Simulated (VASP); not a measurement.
Wanted: the native input for a VASP 6.6.1 run.

```yaml
Task: single point
Functional: PBE
Potentials_or_basis: VASP PAW PBE potentials, release 64 (Sn_d, O)
Cutoff: 520 eV
k_mesh: 16 × 16 × 16
Occupations: gaussian, width 0.15 eV
Spin: no spin polarisation
Dipole_correction: no
Further_INCAR_settings: ALGO = Normal; EDIFF = 1e-06; NBANDS = 20
```

The structure of SnO2 lies in POSCAR:

```
SnO2
1.0
    0.0000000000      2.5716524213      2.5716524213
    2.5716524213      0.0000000000      2.5716524213
    2.5716524213      2.5716524213      0.0000000000
Sn O
1 2
Direct
    0.0000000000      0.0000000000      0.0000000000
    0.2612252780      0.2612252780      0.2612252780
    0.7612252780      0.7612252780      0.7612252780
```

This cell differs from its parent crystal: all O atoms moved -0.100 Å, as atom 2 towards its neighbour atom 1 (Sn) at 2.227 Å.

These files were run (other wordings do the same):

INCAR

```
SYSTEM = SnO2
  PREC = Accurate
  ENCUT = 520
  EDIFF = 1E-6
  ISMEAR = 0
  SIGMA = 0.15
  LREAL = .FALSE.
  LASPH = .TRUE.
  NELM = 100
  ALGO = Normal
  ISIF = 2
  LWAVE = .FALSE.
  LCHARG = .TRUE.
  GGA = PE
  LELF = .TRUE.
  LVHAR = .TRUE.
  NBANDS = 20
```

KPOINTS

```
Automatic mesh
0
G
  16 16 16
  0 0 0
```

Potentials or basis: VASP PAW PBE potentials, release 64 (Sn_d, O).

Command:

```sh
$ cat potpaw_PBE.64/Sn_d/POTCAR potpaw_PBE.64/O/POTCAR > POTCAR
$ mpirun -np 1 vasp_std > vasp.out
```

Results of the run:

```json
{"Pressure": "1.4 GPa", "Largest force": "0.849 eV/Å", "Band gap on the k mesh": "zero (bands 13 and 14 overlap by 0.16 eV)"}
```

Caveat: the cell differs from its parent crystal (all O atoms moved -0.100 Å, as atom 2 towards its neighbour atom 1 (Sn) at 2.227 Å); semilocal functionals underestimate gaps, and a narrow one can read as zero; spin-orbit coupling is left out, which moves the levels of the heavy elements.

Run time: 4.7 min on 1 thread of Intel(R) Xeon(R) Platinum 8488C (Sapphire Rapids), with other jobs on the host, peak memory 0.36 GiB.
